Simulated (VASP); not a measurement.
# Ni (Fd-3m) in VASP: single point with HSE06

Aim: the single point of Ni with HSE06.

Program: VASP 6.6.1. These are calculated values, not measurements. Logs are shortened: lines on timing, memory, paths and dates and some standing lists are left out, and cuts for length are marked.

## (1) The cell of the first run

The structure is cubic, space group Fd-3m (No. 227). The conventional cell has a = 5.097 Å, b = 5.097 Å, c = 5.097 Å, α = 90.00°, β = 90.00°, γ = 90.00°. Within 2.9 Å of Ni (site symmetry -43m) lie 4 Ni at 2.21 Å.

This isn't the form of Ni at room conditions, which is fcc.

## (2) Single point, HSE06

POSCAR

```
Ni
1.0
    0.0000000000      2.5484878774      2.5484878774
    2.5484878774      0.0000000000      2.5484878774
    2.5484878774      2.5484878774      0.0000000000
Ni
2
Direct
    0.1250000000      0.1250000000      0.1250000000
    0.8750000000      0.8750000000      0.8750000000
```

INCAR.step1

```
SYSTEM = Ni
ALGO = Normal
EDIFF = 1E-5
ENCUT = 520
GGA = PE
ISIF = 2
ISMEAR = -1
LASPH = .True.
LCHARG = .False.
LREAL = .False.
LWAVE = .True.
NBANDS = 17
NELM = 100
PREC = Accurate
SIGMA = 0.1
```

INCAR.step2

```
SYSTEM = Ni
ALGO = Normal
EDIFF = 1E-6
ENCUT = 520
GGA = PE
HFSCREEN = 0.2079
ISIF = 2
ISMEAR = -1
ISTART = 1
LASPH = .True.
LCHARG = .False.
LHFCALC = .True.
LREAL = .False.
LWAVE = .False.
NBANDS = 17
NELM = 100
PREC = Accurate
PRECFOCK = Normal
SIGMA = 0.1
```

KPOINTS

```
k-points
0
Gamma
  6 6 6
  0 0 0
```

Potentials or basis: VASP PAW PBE potentials, release 64 (Ni).

On the command line:

```
> cat potpaw_PBE.64/Ni/POTCAR > POTCAR
> cp INCAR.step1 INCAR
> mpirun -np 1 vasp_std > vasp.out
> cp INCAR.step2 INCAR
> mpirun -np 1 vasp_std > vasp.out
```

OUTCAR:

```text
SYSTEM = Ni
   EDIFF = 1E-6
   ENCUT = 520
   GGA = PE
   HFSCREEN = 0.2079
   ISIF = 2
   ISMEAR = -1
   ISTART = 1
   LASPH = .True.
   LHFCALC = .True.
   LREAL = .False.
   NELM = 100
   PREC = Accurate
   PRECFOCK = Normal

 ion  position               nearest neighbor table
   1  0.125  0.125  0.125-   2 2.21   2 2.21   2 2.21   2 2.21
   2  0.875  0.875  0.875-   1 2.21   1 2.21   1 2.21   1 2.21

  LATTYP: Found a face centered cubic cell.
 ALAT       =     5.0969757548

  Lattice vectors:

 A1 = (   0.0000000000,   2.5484878774,   2.5484878774)
 A2 = (   2.5484878774,   0.0000000000,   2.5484878774)
 A3 = (   2.5484878774,   2.5484878774,   0.0000000000)

Analysis of symmetry for initial positions (statically):
=====================================================================
 Subroutine PRICEL returns:
 Original cell was already a primitive cell.

 Routine SETGRP: Setting up the symmetry group for a
 face centered cubic supercell.

 Subroutine GETGRP returns: Found 48 space group operations
 (whereof 12 operations were pure point group operations)
 out of a pool of 48 trial point group operations.

The static configuration has the point symmetry D_3d.
 The point group associated with its full space group is O_h .

Analysis of symmetry for dynamics (positions and initial velocities):
=====================================================================
 Subroutine PRICEL returns:
 Original cell was already a primitive cell.

 Routine SETGRP: Setting up the symmetry group for a
 face centered cubic supercell.

 Subroutine GETGRP returns: Found 48 space group operations
 (whereof 12 operations were pure point group operations)
 out of a pool of 48 trial point group operations.

The dynamic configuration has the point symmetry D_3d.
 The point group associated with its full space group is O_h .

 Subroutine INISYM returns: Found 48 space group operations
 (whereof 12 operations are pure point group operations),
 and found     1 'primitive' translations

----------------------------------------------------------------------------------------

                                     Primitive cell

  volume of cell :      33.1038

  direct lattice vectors                    reciprocal lattice vectors
     0.000000000  2.548487877  2.548487877    -0.196194773  0.196194773  0.196194773
     2.548487877  0.000000000  2.548487877     0.196194773 -0.196194773  0.196194773
     2.548487877  2.548487877  0.000000000     0.196194773  0.196194773 -0.196194773

  length of vectors
     3.604106120  3.604106120  3.604106120     0.339819315  0.339819315  0.339819315

  position of ions in fractional coordinates (direct lattice)
     0.125000000  0.125000000  0.125000000
     0.875000000  0.875000000  0.875000000

  ion indices of the primitive-cell ions
   primitive index   ion index
                 1           1
                 2           2

----------------------------------------------------------------------------------------

 KPOINTS: k-points

Automatic generation of k-mesh.
 Grid dimensions read from file:
 generate k-points for:    6    6    6

 Generating k-lattice:

  Cartesian coordinates                     Fractional coordinates (reciprocal lattice)
    -0.032699129  0.032699129  0.032699129     0.166666667  0.000000000  0.000000000
     0.032699129 -0.032699129  0.032699129     0.000000000  0.166666667  0.000000000
     0.032699129  0.032699129 -0.032699129     0.000000000  0.000000000  0.166666667

  Length of vectors
     0.056636552  0.056636552  0.056636552

  Shift w.r.t. Gamma in fractional coordinates (k-lattice)
     0.000000000  0.000000000  0.000000000

 Subroutine IBZKPT returns following result:
 ===========================================

 Found     16 irreducible k-points:

 Following reciprocal coordinates:
            Coordinates               Weight
  0.000000  0.000000  0.000000      1.000000
  0.166667  0.000000  0.000000      8.000000
  0.333333  0.000000  0.000000      8.000000
  0.500000  0.000000  0.000000      4.000000
  0.166667  0.166667  0.000000      6.000000
  0.333333  0.166667  0.000000     24.000000
[... 8 lines left out ...]
 -0.333333  0.333333  0.166667     24.000000
 -0.333333  0.500000  0.166667     12.000000
   k-points           NKPTS =     16   k-points in BZ     NKDIM =    216   number of bands    NBANDS=     17
   number of dos      NEDOS =    301   number of ions     NIONS =      2
   total plane-waves  NPLWV =  21952
   dimension x,y,z NGX =    28 NGY =   28 NGZ =   28
   dimension x,y,z NGXF=    56 NGYF=   56 NGZF=   56
   ions per type =               2
   NGX,Y,Z   is equivalent  to a cutoff of  12.92, 12.92, 12.92 a.u.
   NGXF,Y,Z  is equivalent  to a cutoff of  25.83, 25.83, 25.83 a.u.
 SYSTEM =  Ni
   PREC   = accura    normal or accurate (medium, high low for compatibility)
   ISTART =      1    job   : 0-new  1-cont  2-samecut
   ICHARG =      0    charge: 1-file 2-atom 10-const
   ISPIN  =      1    spin polarized calculation?
   LNONCOLLINEAR =      F non collinear calculations
   LSORBIT =      F    spin-orbit coupling
   LASPH  =      T    aspherical Exc in radial PAW
   ENCUT  =  520.0 eV  38.22 Ry    6.18 a.u.   6.70  6.70  6.70*2*pi/ulx,y,z
   NELM   =    100;   NELMIN=  2; NELMDL=  0     # of ELM steps
   EDIFF  = 0.1E-05   stopping-criterion for ELM
   LREAL  =      F    real-space projection
   EDIFFG = 0.1E-04   stopping-criterion for IOM
   NSW    =      0    number of steps for IOM
   IBRION =     -1    ionic relax: 0-MD 1-quasi-New 2-CG
   NFREE  =      0    steps in history (QN), initial steepest desc. (CG)
   ISIF   =      2    stress and relaxation
   ISYM   =      3    0-nonsym 1-usesym 2-fastsym
   POTIM  = 0.5000    time-step for ionic-motion
   TEBEG  =    0.0;   TEEND  =   0.0 temperature during run
   PSTRESS=    0.0 pullay stress
   NELECT =      20.0000    total number of electrons
   NUPDOWN=      -1.0000    fix difference up-down
   EMIN   =  10.00;   EMAX   =-10.00  energy-range for DOS
   EFERMI =   0.00;   METHOD = LEGACY
   ISMEAR =    -1;   SIGMA  =   0.10  broadening in eV -4-tet -1-fermi 0-gaus
   EFERMI_NEDOS =   21; number of points for ismear=-14 and -15
   IALGO  =     38    algorithm
   IMIX   =      1    mixing-type and parameters
     AMIX     =   0.40;   BMIX     =  1.00
     AMIX_MAG =   1.60;   BMIX_MAG =  1.00
  volume/ion in A,a.u.               =      16.55       111.70
  Fermi-wavevector in a.u.,A,eV,Ry     =   1.383967  2.615318 26.060101  1.915363
  Thomas-Fermi vector in A             =   2.508515
   LORBIT       =      0    0 simple, 1 ext, 2 COOP (PROOUT), +10 PAW based schemes
   GGA     = PE    functional components
   LHFCALC =     T    Hartree Fock is set to
   PRECFOCK=normal    Normal, Fast or Accurate (Low or Medium for compatibility)
   ENCUT4O =  -1.0   cutoff for four orbital integrals eV
   NKREDX  =     1    reduce k-point grid by
   NKREDY  =     1    reduce k-point grid by
   NKREDZ  =     1    reduce k-point grid by
   AEXX    =    0.2500 exact exchange contribution
   HFSCREEN=    0.2079 screening length (either q_TF or 0.3 A-1)
   HFSCREENC=   0.2079 screening length for correlation (either q_TF or 0.3 A-1)
   ENCUTFOCK=  -1.0 apply spherical cutoff to Coloumb kernel
   IVDW    =     0    specifies the selected vdW correction
   LEPSILON=     F    determine dielectric tensor
   LRPA    =     F    only Hartree local field effects (RPA)
 non-spin polarized calculation
  energy-cutoff  :      520.00
  volume of cell :       33.10
 maximum number of plane-waves:       911
  NGX = 24; NGY = 24; NGZ = 24

 number of electron      19.9999986 magnetization

 Free energy of the ion-electron system (eV)
  ---------------------------------------------------
  ext. energy  EPLUGINS =         0.00000000
  ---------------------------------------------------
  free energy    TOTEN  =        -9.39918513 eV

  energy without entropy =       -9.22411875  energy(sigma->0) =       -9.31165194

 E-fermi :   3.9072     XC(G=0):  -8.7355

 val. band max:        3.9042530869   @ k =   0.5000   0.3333   0.0000
 cond. band min:       3.9219484243   @ k =   0.5000   0.5000   0.0000
 fundamental gap:      0.0176953374
 Fermi energy:         3.9071874748

 k-point     1 :       0.0000    0.0000    0.0000
  band No.  band energies     occupation
      1      -2.6827      2.00000
      2       0.5632      2.00000
      3       0.5632      2.00000
      4       0.8655      2.00000
      5       0.8655      2.00000
      6       0.8655      2.00000
[... 9 lines left out ...]
     16      17.9915      0.00000
     17      17.9915      0.00000

 k-point     2 :       0.1667    0.0000    0.0000
  band No.  band energies     occupation
      1      -2.1173      2.00000
      2       0.4909      2.00000
      3       0.4909      2.00000
      4       0.9044      2.00000
      5       1.0379      2.00000
      6       1.0379      2.00000
[... 9 lines left out ...]
     16      19.7963      0.00000
     17      19.7963      0.00000

 k-point     3 :       0.3333    0.0000    0.0000
  band No.  band energies     occupation
      1      -0.6632      2.00000
      2       0.5536      2.00000
      3       0.5536      2.00000
      4       1.0243      2.00000
      5       1.0706      2.00000
      6       1.0706      2.00000
[... 9 lines left out ...]
     16      18.7283      0.00000
     17      18.7283      0.00000

 k-point     4 :       0.5000    0.0000    0.0000
  band No.  band energies     occupation
      1       0.3503      2.00000
      2       0.7478      2.00000
      3       0.7478      2.00000
      4       0.8686      2.00000
      5       0.8686      2.00000
      6       0.9172      2.00000
[... 9 lines left out ...]
     16      18.1598      0.00000
     17      18.1598      0.00000

 k-point     5 :       0.1667    0.1667    0.0000
  band No.  band energies     occupation
      1      -1.9251      2.00000
      2       0.2722      2.00000
      3       0.7650      2.00000
      4       0.9039      2.00000
      5       0.9039      2.00000
      6       1.2258      2.00000
[... 9 lines left out ...]
     16      17.2138      0.00000
     17      22.3900      0.00000

 k-point     6 :       0.3333    0.1667    0.0000
  band No.  band energies     occupation
      1      -0.7473      2.00000
      2       0.2193      2.00000
      3       0.8673      2.00000
      4       0.9418      2.00000
      5       0.9848      2.00000
      6       1.3956      2.00000
[... 9 lines left out ...]
     16      18.3808      0.00000
     17      21.8978      0.00000

 k-point     7 :       0.5000    0.1667    0.0000
  band No.  band energies     occupation
      1       0.3380      2.00000
      2       0.4276      2.00000
      3       0.7809      2.00000
      4       0.8827      2.00000
      5       1.0910      2.00000
      6       1.3027      2.00000
[... 9 lines left out ...]
     16      20.4145      0.00000
     17      20.8918      0.00000

 k-point     8 :      -0.3333    0.1667    0.0000
  band No.  band energies     occupation
      1       0.0660      2.00000
      2       0.4942      2.00000
      3       0.7012      2.00000
      4       0.8069      2.00000
      5       1.1352      2.00000
      6       1.3424      2.00000
[... 9 lines left out ...]
     16      19.6826      0.00000
     17      20.6725      0.00000
[... 43 lines left out ...]
      1       0.1338      2.00000
      2       0.4254      2.00000
      3       0.8789      2.00000
      4       1.1064      2.00000
      5       1.3768      2.00000
      6       1.5762      2.00000
[... 9 lines left out ...]
     16      17.4122      0.00000
     17      24.4888      0.00000

 k-point    12 :      -0.3333    0.3333    0.0000
  band No.  band energies     occupation
      1       0.1902      2.00000
      2       0.5403      2.00000
      3       0.6738      2.00000
      4       1.1234      2.00000
      5       1.3580      2.00000
      6       1.6882      2.00000
[... 9 lines left out ...]
     16      21.6250      0.00000
     17      23.2610      0.00000

 k-point    13 :       0.5000    0.5000    0.0000
  band No.  band energies     occupation
      1       0.2447      2.00000
      2       0.2447      2.00000
      3       0.9333      2.00000
      4       0.9333      2.00000
      5       1.7345      2.00000
      6       1.7345      2.00000
[... 9 lines left out ...]
     16      14.7912      0.00000
     17      29.2738      0.00000

 k-point    14 :       0.5000    0.3333    0.1667
  band No.  band energies     occupation
      1       0.1906      2.00000
      2       0.2160      2.00000
      3       0.8942      2.00000
      4       1.0466      2.00000
      5       1.1146      2.00000
      6       1.5477      2.00000
[... 9 lines left out ...]
     16      18.1463      0.00000
     17      20.6950      0.00000

 k-point    15 :      -0.3333    0.3333    0.1667
  band No.  band energies     occupation
      1       0.2671      2.00000
      2       0.3030      2.00000
      3       1.0180      2.00000
      4       1.1031      2.00000
      5       1.2962      2.00000
      6       1.5365      2.00000
[... 9 lines left out ...]
     16      19.5341      0.00000
     17      22.0872      0.00000

 k-point    16 :      -0.3333    0.5000    0.1667
  band No.  band energies     occupation
      1       0.2234      2.00000
      2       0.2234      2.00000
      3       1.1043      2.00000
      4       1.1043      2.00000
      5       1.6497      2.00000
      6       1.6497      2.00000
[... 9 lines left out ...]
     16      17.4821      0.00000
     17      23.3027      0.00000

------------------------ aborting loop because EDIFF is reached ----------------------------------------

  FORCE on cell =-STRESS in cart. coord.  units (eV):
  Direction    XX          YY          ZZ          XY          YZ          ZX
  --------------------------------------------------------------------------------------
  -------------------------------------------------------------------------------------
  Total       -0.5390801     -0.5390801     -0.5390801     -0.0000000      0.0000000     -0.0000000
  in kB      -26.0907248    -26.0907248    -26.0907248     -0.0000000      0.0000000     -0.0000000
  external PRESSURE =     -26.0907248 kB  Pullay stress =       0.0000000 kB

 VOLUME and BASIS-vectors are now :
 -----------------------------------------------------------------------------
  energy-cutoff  :      520.00
  volume of cell :       33.10
      direct lattice vectors                 reciprocal lattice vectors
     0.000000000  2.548487877  2.548487877    -0.196194773  0.196194773  0.196194773
     2.548487877  0.000000000  2.548487877     0.196194773 -0.196194773  0.196194773
     2.548487877  2.548487877  0.000000000     0.196194773  0.196194773 -0.196194773

 POSITION                                       TOTAL-FORCE (eV/Angst)
 -----------------------------------------------------------------------------------
      0.63712      0.63712      0.63712         0.000000     -0.000000      0.000000
      4.45985      4.45985      4.45985        -0.000000      0.000000     -0.000000
 -----------------------------------------------------------------------------------
    total drift:                                0.000000     -0.000001      0.000000

  FREE ENERGIE OF THE ION-ELECTRON SYSTEM (eV)
  ---------------------------------------------------
  free  energy   TOTEN  =        -9.3991851261 eV

  energy  without entropy=       -9.2241187478  energy(sigma->0) =       -9.31165194
```

Wall time 1.7 h (1 thread of Intel Xeon 8259CL, shared host); peak memory 0.28 GiB.

Results:

```
Free energy            : -9.3992 eV
Pressure               : -2.6 GPa
Band gap on the k mesh : zero (bands 10 and 11 overlap by 0.71 eV)
```

Levels at points of the mesh, in eV from the Fermi level:
| k point | band 8 | band 9 | band 10 | band 11 | band 12 | band 13 | band 14 | band 15 |
| --- | --- | --- | --- | --- | --- | --- | --- | --- |
| (0.00, 0.00, 0.00) | -1.31 | -1.31 | -0.57 | -0.57 | 13.69 | 13.69 | 13.69 | 14.08 |
| (0.50, 0.00, 0.00) | -1.23 | -0.91 | -0.29 | -0.29 | 1.63 | 10.28 | 10.28 | 13.44 |
| (0.50, 0.50, 0.00) | -1.89 | 0.01 | 0.01 | 2.12 | 2.12 | 5.78 | 5.78 | 10.88 |

Caveat: the PAW data sets were made with another functional, which shifts forces and pressure a little; the run has no spin polarisation. Spin polarisation is off, so any magnetic state and its effect on volume and gap are missing.
